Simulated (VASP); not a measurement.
Set up this calculation in VASP 6.6.1, as the native input.

| Item | Value |
| --- | --- |
| Task | electric field gradients |
| Functional | PBE |
| Potentials or basis | VASP PAW PBE potentials, release 64 (Cd, S) |
| Cutoff | 400 eV |
| k mesh | 7 × 7 × 7 |
| Occupations | fermi-dirac, width 0.02 eV |
| Spin | no spin polarisation |
| Dipole correction | no |
| Further INCAR settings | ALGO = Normal; EDIFF = 1e-08; NBANDS = 16 |

The structure of CdS lies in POSCAR:

```
CdS
1.0
    0.0000000000      2.9429534649      3.0312420688
    2.9429534649      0.0000000000      3.0312420688
    2.9429534649      2.9429534649      0.0000000000
Cd S
1 1
Direct
    0.0000000000      0.0000000000      0.0000000000
    0.7500000000      0.7500000000      0.7500000000
```

This cell differs from its parent crystal: zz strain of +3 %.

These files were run (other wordings do the same):

INCAR

```
PREC     = Accurate       # precision mode
ENCUT    = 400            # plane-wave cutoff, eV
EDIFF    = 1E-8           # SCF threshold, eV
ISMEAR   = -1             # smearing method
SIGMA    = 0.02           # smearing width, eV
LREAL    = False          # projectors in reciprocal space
LASPH    = True           # aspherical terms in the spheres
NELM     = 120            # most SCF steps
ALGO     = Normal         # electronic algorithm
ISIF     = 2              # what is computed and relaxed
LWAVE    = False          # write WAVECAR
LCHARG   = False          # write CHGCAR
GGA      = PE             # functional
LEFG     = True         
NBANDS   = 16             # bands
GGA_COMPAT= False
```

KPOINTS

```
regular mesh
0
Gamma
  7 7 7
```

Potentials or basis: VASP PAW PBE potentials, release 64 (Cd, S).

Command:

```sh
$ cat potpaw_PBE.64/Cd/POTCAR potpaw_PBE.64/S/POTCAR > POTCAR
$ mpirun -np 1 vasp_std > vasp.out
```

It gave:

- Pressure: -0.6 GPa
- Band gap on the k mesh: 0.99 eV
- Largest electric field gradient by atom: Cd -8.6; S +5.8 V/Å²

Caveat: the cell differs from its parent crystal (zz strain of +3 %); without QUAD_EFG the Cq values of the log hold for a quadrupole moment of 1 mb, not for the nuclei.

It took 17 s on 1 thread of Intel(R) Xeon(R) Platinum 8488C (Sapphire Rapids) (shared host), peak memory 0.16 GiB.
